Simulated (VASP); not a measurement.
# CoCl2O2 (C2/m) in VASP: notebook, part 2 of 2

VASP 6.6.1. Earlier steps stand in the parts before.

## (3) Single point, LDA+U, collinear spin, ferromagnetic start

This run uses another cell than the first one, of 12.86 Å³/atom.

INCAR reads:

```
SYSTEM = CoCl2O2
PREC = Accurate
ENCUT = 520
EDIFF = 1E-6
ISMEAR = -1
SIGMA = 0.05
LREAL = .False.
LASPH = .True.
NELM = 150
ALGO = Normal
ISIF = 2
LWAVE = .False.
LCHARG = .True.
ISPIN = 2
MAGMOM = 2 0 0 0 0
LORBIT = 11
LMAXMIX = 4
LDAU = .True.
LDAUTYPE = 2
LDAUL = 2 -1 -1
LDAUU = 3 0 0
LDAUJ = 0 0 0
LDAUPRINT = 1
GGA = CA
LELF = .True.
LVHAR = .True.
NBANDS = 30
```

KPOINTS reads:

```
regular mesh
0
Gamma
  5 5 8
  0 0 0
```

POSCAR reads:

```
CoCl2O2
1.0
    3.2296283741     -2.9935234173     -0.0789105827
    3.2296283741      2.9935234173     -0.0789105827
   -0.4553552515      0.0000000000      3.3359554948
Co Cl O
1 2 2
Direct
    0.0000000000      0.0000000000      0.0000000000
    0.7510840986      0.7510840986      0.4245010149
    0.2489159014      0.2489159014      0.5754989851
    0.7189664566      0.2810335434      0.0000000000
    0.2810335434      0.7189664566      0.0000000000
```

Potentials or basis: VASP PAW LDA potentials, release 64 (Co, Cl, O).

Command:

```
$ cat potpaw_LDA.64/Co/POTCAR potpaw_LDA.64/Cl/POTCAR potpaw_LDA.64/O/POTCAR > POTCAR
$ mpirun -np 1 vasp_std > vasp.out
```

OUTCAR:

```text
SYSTEM = CoCl2O2
   PREC = Accurate
   ENCUT = 520
   EDIFF = 1E-6
   ISMEAR = -1
   LREAL = .False.
   LASPH = .True.
   NELM = 150
   ISIF = 2
   ISPIN = 2
   LORBIT = 11
   GGA = CA

 ion  position               nearest neighbor table
   1  0.000  0.000  0.000-   4 1.68   5 1.68   3 2.31   2 2.31   3 2.32   2 2.32
   2  0.751  0.751  0.425-   1 2.31   1 2.32
   3  0.249  0.249  0.575-   1 2.31   1 2.32
   4  0.719  0.281  0.000-   1 1.68
   5  0.281  0.719  0.000-   1 1.68

  LATTYP: Found a base centered monoclinic cell.
 ALAT       =     6.4611845090
 B/A-ratio  =     0.9266175306
 C/A-ratio  =     0.5210948358
 COS(beta)  =    -0.1594063365

  Lattice vectors:

 A1 = (   3.2296283741,  -2.9935234173,  -0.0789105827)
 A2 = (   3.2296283741,   2.9935234173,  -0.0789105827)
 A3 = (  -0.4553552515,   0.0000000000,   3.3359554948)

Analysis of symmetry for initial positions (statically):
=====================================================================
 Subroutine PRICEL returns:
 Original cell was already a primitive cell.

 Routine SETGRP: Setting up the symmetry group for a
 base centered monoclinic supercell.

 Subroutine GETGRP returns: Found  4 space group operations
 (whereof  4 operations were pure point group operations)
 out of a pool of  4 trial point group operations.

The static configuration has the point symmetry C_2h.

Analysis of symmetry for dynamics (positions and initial velocities):
=====================================================================
 Subroutine PRICEL returns:
 Original cell was already a primitive cell.

 Routine SETGRP: Setting up the symmetry group for a
 base centered monoclinic supercell.

 Subroutine GETGRP returns: Found  4 space group operations
 (whereof  4 operations were pure point group operations)
 out of a pool of  4 trial point group operations.

The dynamic configuration has the point symmetry C_2h.

Analysis of structural, dynamic, and magnetic symmetry:
=====================================================================
 Subroutine PRICEL returns:
 Original cell was already a primitive cell.

 Routine SETGRP: Setting up the symmetry group for a
 base centered monoclinic supercell.

 Subroutine GETGRP returns: Found  4 space group operations
 (whereof  4 operations were pure point group operations)
 out of a pool of  4 trial point group operations.

The overall configuration has the point symmetry C_2h.

 Subroutine INISYM returns: Found  4 space group operations
 (whereof  4 operations are pure point group operations),
 and found     1 'primitive' translations

----------------------------------------------------------------------------------------

                                     Primitive cell

  volume of cell :      64.2887

[... 131 lines left out ...]
  volume of cell :       64.29
 maximum number of plane-waves:      1741
 NGX is ok and might be reduce to    36

atom =   1  type =  1  l = 2

 onsite density matrix

spin component  1

  0.9173 -0.0710  0.0000  0.0000  0.0000
 -0.0710  0.9225  0.0000  0.0000  0.0000
  0.0000  0.0000  0.8813 -0.0087 -0.1000
  0.0000  0.0000 -0.0087  0.9099  0.0146
  0.0000  0.0000 -0.1000  0.0146  0.7693

spin component  2

  0.5395  0.0850  0.0000  0.0000  0.0000
  0.0850  0.5440  0.0000  0.0000  0.0000
  0.0000  0.0000  0.8261 -0.1216 -0.1174
  0.0000  0.0000 -0.1216  0.4047  0.0959
  0.0000  0.0000 -0.1174  0.0959  0.6827

 occupancies and eigenvectors

  o =  0.3585  v =  0.0000  0.0000  0.0000  0.0000  0.0000  0.0000  0.0000 -0.1958 -0.9574  0.2122      0.0000  0.0000  0.0000  0.0000  0.0000  0.0000  0.0000  0.0000  0.0000  0.0000
  o =  0.4568  v =  0.0000  0.0000  0.0000  0.0000  0.0000 -0.7164  0.6977  0.0000  0.0000  0.0000      0.0000  0.0000  0.0000  0.0000  0.0000  0.0000  0.0000  0.0000  0.0000  0.0000
  o =  0.6188  v =  0.0000  0.0000  0.0000  0.0000  0.0000  0.0000  0.0000  0.5264  0.0800  0.8465      0.0000  0.0000  0.0000  0.0000  0.0000  0.0000  0.0000  0.0000  0.0000  0.0000
  o =  0.6268  v =  0.0000  0.0000  0.0000  0.0000  0.0000  0.6977  0.7164  0.0000  0.0000  0.0000      0.0000  0.0000  0.0000  0.0000  0.0000  0.0000  0.0000  0.0000  0.0000  0.0000
  o =  0.7103  v =  0.0000  0.0000 -0.5030  0.0412 -0.8633  0.0000  0.0000  0.0000  0.0000  0.0000      0.0000  0.0000  0.0000  0.0000  0.0000  0.0000  0.0000  0.0000  0.0000  0.0000
  o =  0.8488  v = -0.7198 -0.6942  0.0000  0.0000  0.0000  0.0000  0.0000  0.0000  0.0000  0.0000      0.0000  0.0000  0.0000  0.0000  0.0000  0.0000  0.0000  0.0000  0.0000  0.0000
  o =  0.9041  v =  0.0000  0.0000  0.3501  0.9230 -0.1599  0.0000  0.0000  0.0000  0.0000  0.0000      0.0000  0.0000  0.0000  0.0000  0.0000  0.0000  0.0000  0.0000  0.0000  0.0000
  o =  0.9362  v =  0.0000  0.0000  0.0000  0.0000  0.0000  0.0000  0.0000 -0.8274  0.2774  0.4883      0.0000  0.0000  0.0000  0.0000  0.0000  0.0000  0.0000  0.0000  0.0000  0.0000
  o =  0.9461  v =  0.0000  0.0000  0.7902 -0.3827 -0.4786  0.0000  0.0000  0.0000  0.0000  0.0000      0.0000  0.0000  0.0000  0.0000  0.0000  0.0000  0.0000  0.0000  0.0000  0.0000
  o =  0.9910  v = -0.6942  0.7198  0.0000  0.0000  0.0000  0.0000  0.0000  0.0000  0.0000  0.0000      0.0000  0.0000  0.0000  0.0000  0.0000  0.0000  0.0000  0.0000  0.0000  0.0000

 number of electron      35.0000007 magnetization       1.5497855

 Free energy of the ion-electron system (eV)
  ---------------------------------------------------
  ext. energy  EPLUGINS =         0.00000000
  ---------------------------------------------------
  free energy    TOTEN  =       -21.65678590 eV

  energy without entropy =      -21.63063363  energy(sigma->0) =      -21.64370976

 E-fermi :   4.1330     XC(G=0): -11.4139

 val. band max:        4.1303411540   @ k =  -0.4000   0.2000   0.5000
 cond. band min:       4.1398253076   @ k =  -0.2000   0.4000   0.2500
 fundamental gap:      0.0094841536
 Fermi energy:         4.1329937759

 spin component 1

 k-point     1 :       0.0000    0.0000    0.0000
  band No.  band energies     occupation
      1     -14.3825      1.00000
      2     -12.5525      1.00000
      3     -10.7465      1.00000
      4     -10.4437      1.00000
      5      -2.7061      1.00000
      6      -2.5758      1.00000
[... 1529 lines left out ...]
     28      16.1070      0.00000
     29      17.8729      0.00000

 [... further k-points ...]

 [bands above 29 left out]

------------------------ aborting loop because EDIFF is reached ----------------------------------------

  FORCE on cell =-STRESS in cart. coord.  units (eV):
  Direction    XX          YY          ZZ          XY          YZ          ZX
  --------------------------------------------------------------------------------------
  -------------------------------------------------------------------------------------
  Total       -0.2653936     -1.1238906     -0.3602349      0.0000000      0.0000000     -0.0744506
  in kB       -6.6140340    -28.0091546     -8.9776301      0.0000000      0.0000000     -1.8554273
  external PRESSURE =     -14.5336062 kB  Pullay stress =       0.0000000 kB

 VOLUME and BASIS-vectors are now :
 -----------------------------------------------------------------------------
  energy-cutoff  :      520.00
  volume of cell :       64.29
      direct lattice vectors                 reciprocal lattice vectors
     3.229628374 -2.993523417 -0.078910583     0.155334635 -0.167027255  0.021203053
     3.229628374  2.993523417 -0.078910583     0.155334635  0.167027255  0.021203053
    -0.455355252  0.000000000  3.335955495     0.007348747  0.000000000  0.300767289

 POSITION                                       TOTAL-FORCE (eV/Angst)
 -----------------------------------------------------------------------------------
      0.00000      0.00000      0.00000         0.000000      0.000000     -0.000000
      4.65815      0.00000      1.29758         0.055059      0.000000     -0.005689
      1.34576      0.00000      1.88055        -0.055059      0.000000      0.005689
      3.22963     -1.31096     -0.07891        -0.000000     -0.301149     -0.000000
      3.22963      1.31096     -0.07891         0.000000      0.301149     -0.000000
 -----------------------------------------------------------------------------------
    total drift:                               -0.000000     -0.000000      0.000000

  FREE ENERGIE OF THE ION-ELECTRON SYSTEM (eV)
  ---------------------------------------------------
  free  energy   TOTEN  =       -21.6567858981 eV

  energy  without entropy=      -21.6306336251  energy(sigma->0) =      -21.64370976

 total charge

# of ion       s       p       d       tot
------------------------------------------
    1        0.467   0.793   7.358   8.617
    2        1.633   3.313   0.000   4.946
    3        1.633   3.313   0.000   4.946
    4        1.606   3.211   0.000   4.818
    5        1.606   3.211   0.000   4.818
--------------------------------------------------
tot          6.945  13.841   7.358  28.144

 magnetization (x)

# of ion       s       p       d       tot
------------------------------------------
    1        0.005   0.003   1.405   1.412
    2        0.002  -0.062   0.000  -0.060
    3        0.002  -0.062   0.000  -0.060
    4        0.002   0.096   0.000   0.098
    5        0.002   0.096   0.000   0.098
--------------------------------------------------
tot          0.012   0.072   1.405   1.488
```

Run time: 2.1 min. Hardware: 1 thread of AMD EPYC 9R45 (Zen 5), shared host; peak memory 0.27 GiB.

Results:

| Item | Value |
| --- | --- |
| Free energy | -21.6568 eV |
| Pressure | -1.5 GPa |
| Largest force | 0.301 eV/Å |
| Net moment | 1.55 μB per cell |
| Site moments | Co +1.41; Cl -0.06; O +0.10 μB |
| Valence electrons inside the program's atomic spheres | Co 8.62; Cl 4.95; O 4.82 |

Forces in eV/Å, atoms in the order of the input:
```
Co   0.000  0.000  0.000
Cl   0.055  0.000 -0.006
Cl  -0.055  0.000  0.006
O    0.000 -0.301  0.000
O    0.000  0.301  0.000
```

Stress tensor (GPa, compression positive):
```
-0.66  0.00 -0.19
 0.00 -2.80  0.00
-0.19  0.00 -0.90
```

Levels at points of the mesh, in eV from the Fermi level:
Spin up:
```csv
k point,band 16,band 17,band 18,band 19,band 20,band 21
"(0.00, 0.00, 0.00)",-0.43,-0.27,0.22,0.37,0.61,2.28
"(0.00, 0.00, 0.50)",-1.79,-1.61,-0.99,-0.29,0.47,0.48
```
Spin down:
```csv
k point,band 14,band 15,band 16,band 17,band 18,band 19,band 20,band 21
"(0.00, 0.00, 0.00)",-1.49,-0.78,0.18,0.61,0.78,1.16,1.39,2.92
"(0.00, 0.00, 0.50)",-1.83,-1.72,-1.48,-1.37,0.85,1.16,1.19,1.68
```

Eigenvalues of the final occupation matrices:
```
    site  spin  trace               eigenvalues
site 1 d     1   4.40  0.71 0.85 0.90 0.95 0.99
site 1 d     2   3.00  0.36 0.46 0.62 0.63 0.94
```

Caveat: a cell with one magnetic atom can't hold antiferromagnetic order, which such compounds often take.
